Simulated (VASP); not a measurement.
## Zn8O6F (a cell with a defect): relaxation of the atoms with PBE+D3(BJ)

System: Zn8O6F (a cell with a defect).

```
Zn O F
1.0
    -3.23735   -5.60726    0.00000
     4.85603   -2.80363    0.00000
     0.00000    0.00000    5.22206
Zn O F
8 6 1
Direct
  0.50000 0.66667 0.50059
  0.50000 0.33333 0.00059
  0.25000 0.16667 0.50059
  0.25000 0.83333 0.00059
  0.00000 0.66667 0.50059
  0.00000 0.33333 0.00059
  0.75000 0.16667 0.50059
  0.75000 0.83333 0.00059
  0.50000 0.66667 0.87972
  0.25000 0.83333 0.37972
  0.00000 0.66667 0.87972
  0.00000 0.33333 0.37972
  0.75000 0.16667 0.87972
  0.75000 0.83333 0.37972
  0.50000 0.33333 0.37972
```

| Property | Result |
| --- | --- |
| Program | VASP 6.6.1 |
| Task | relaxation of the atoms |
| Functional | PBE |
| Dispersion | D3(BJ) |
| Potentials or basis | VASP PAW PBE potentials, release 64 (Zn, O, F) |
| Cutoff | 520 eV |
| k mesh | 2 × 2 × 2 |
| Occupations | fermi-dirac, width 0.05 eV |
| Spin | no spin polarisation |
| Dipole correction | no |
| Charge | -1 |
| Further INCAR settings | LREAL = Auto; ALGO = Normal; EDIFF = 1e-06; IBRION = 2; EDIFFG = -0.03; NSW = 80; NELECT = 140.0 |

| Item | Value |
| --- | --- |
| Energy gained by relaxing | 139.8 meV/atom |
| Ionic steps | 39 |
| Largest force after relaxing | 0.028 eV/Å |
| Dispersion energy per atom | -0.223 eV |

Forces on the atoms (eV/Å):
```
Zn  -0.005 -0.007  0.002
Zn   0.012  0.009 -0.010
Zn  -0.009  0.009 -0.017
Zn  -0.003 -0.004 -0.020
Zn   0.015 -0.001  0.014
Zn  -0.007  0.001 -0.016
Zn   0.005  0.004 -0.005
Zn  -0.004 -0.009  0.009
O    0.013 -0.001  0.024
O   -0.008 -0.008 -0.009
O    0.005 -0.003  0.009
O    0.014  0.002  0.002
O   -0.015 -0.011  0.001
O   -0.013 -0.004 -0.001
F   -0.001  0.022  0.015
```

Step by step:
```
step  energy change (eV)  largest force (eV/Å)  pressure (GPa)
   1              0.0000                2.5505           13.97
   2             -0.8138                1.8206           12.16
   3             -1.3419                1.3299           10.02
   4             -1.3595                1.1116           10.22
   5             -1.5965                0.5854            8.18
   6             -1.5977                0.6478            8.05
   7             -1.6728                0.2885            7.48
   8             -1.6825                0.3123            7.24
   9             -1.7095                0.2250            7.07
  10             -1.7114                0.2537            7.02
  11             -1.7278                0.2316            6.94
  12             -1.7506                0.3039            6.73
  13             -1.7610                0.3300            6.66
  14             -1.7889                0.3996            6.56
  15             -1.8148                0.4501            6.38
  16             -1.8330                0.4794            6.30
  17             -1.8651                0.6721            6.12
  18             -1.9032                0.5016            6.03
  19             -1.9719                0.3334            5.86
  20             -1.9794                0.3993            5.81
  21             -2.0164                0.2783            5.60
  22             -2.0435                0.3336            5.27
  23             -2.0601                0.2189            5.26
  24             -2.0667                0.1396            5.29
  25             -2.0749                0.1243            5.29
  26             -2.0778                0.1372            5.32
  27             -2.0835                0.0959            5.34
  28             -2.0844                0.0990            5.35
  29             -2.0882                0.0689            5.32
  30             -2.0894                0.0742            5.30
  31             -2.0924                0.0502            5.26
  32             -2.0929                0.0571            5.24
  33             -2.0947                0.0461            5.30
  34             -2.0947                0.0433            5.30
  35             -2.0957                0.0493            5.31
  36             -2.0959                0.0573            5.32
  37             -2.0969                0.0395            5.30
  38             -2.0971                0.0395            5.31
  39             -2.0976                0.0276            5.31
```

Final structure:
```cif
data_structure
_symmetry_space_group_name_H-M 'P 1'
_symmetry_Int_Tables_number 1
_cell_length_a 6.4747
_cell_length_b 5.6073
_cell_length_c 5.2221
_cell_angle_alpha 90.000
_cell_angle_beta 90.000
_cell_angle_gamma 90.000
_cell_volume 189.59
loop_
_atom_site_label
_atom_site_type_symbol
_atom_site_fract_x
_atom_site_fract_y
_atom_site_fract_z
_atom_site_occupancy
Zn1 Zn 0.48090 0.65926 0.51339 1
Zn2 Zn 0.48388 0.33278 0.88356 1
Zn3 Zn 0.24888 0.17394 0.56777 1
Zn4 Zn 0.23000 0.89122 0.00904 1
Zn5 Zn 0.99783 0.65872 0.52029 1
Zn6 Zn 0.03977 0.29273 0.00629 1
Zn7 Zn 0.74838 0.15959 0.50423 1
Zn8 Zn 0.75092 0.82180 0.01049 1
O1 O 0.48071 0.70241 0.90037 1
O2 O 0.23947 0.84941 0.40005 1
O3 O 0.00390 0.64299 0.90398 1
O4 O 0.00467 0.32515 0.39335 1
O5 O 0.76433 0.15818 0.88378 1
O6 O 0.74139 0.82129 0.39547 1
F1 F 0.53497 0.34385 0.27071 1
```

Levels at points of the mesh, in eV from the Fermi level:
```csv
k point,band 66,band 67,band 68,band 69,band 70,band 71,band 72,band 73,band 74,band 75
"(0.00, 0.00, 0.00)",-3.46,-3.17,-2.95,-2.85,-0.28,0.28,2.10,2.31,2.66,2.77
"(0.50, 0.00, 0.00)",-3.50,-3.06,-3.00,-2.52,-1.65,1.02,1.75,2.39,2.65,3.45
"(0.00, 0.50, 0.00)",-3.25,-3.02,-2.91,-2.68,-0.92,0.48,1.60,2.30,2.69,3.32
"(0.50, 0.50, 0.00)",-3.36,-3.20,-3.07,-2.47,-1.11,0.42,1.40,2.09,3.09,3.26
"(0.00, 0.00, 0.50)",-3.41,-3.30,-3.20,-3.03,-0.97,1.24,1.51,2.07,2.59,2.90
"(0.50, 0.00, 0.50)",-3.48,-3.44,-3.26,-2.74,-1.11,0.59,1.35,2.20,2.77,3.64
"(0.00, 0.50, 0.50)",-3.52,-3.47,-3.26,-2.80,-0.79,0.87,1.20,2.07,2.41,2.83
"(0.50, 0.50, 0.50)",-3.68,-3.63,-3.48,-2.68,-0.92,1.03,1.32,1.50,2.52,2.65
```

Wall time 92 min on 1 thread of Intel(R) Xeon(R) Platinum 8259CL CPU @ 2.50GHz (Skylake/Cascade Lake), on a shared host, peak memory 0.34 GiB.

Caveat: the k points lie up to 0.60 Å⁻¹ apart; the cell carries a net charge on a neutralising background, which shifts energy and pressure; the cell is charged against a uniform background, so pressure and absolute levels hang on convention.
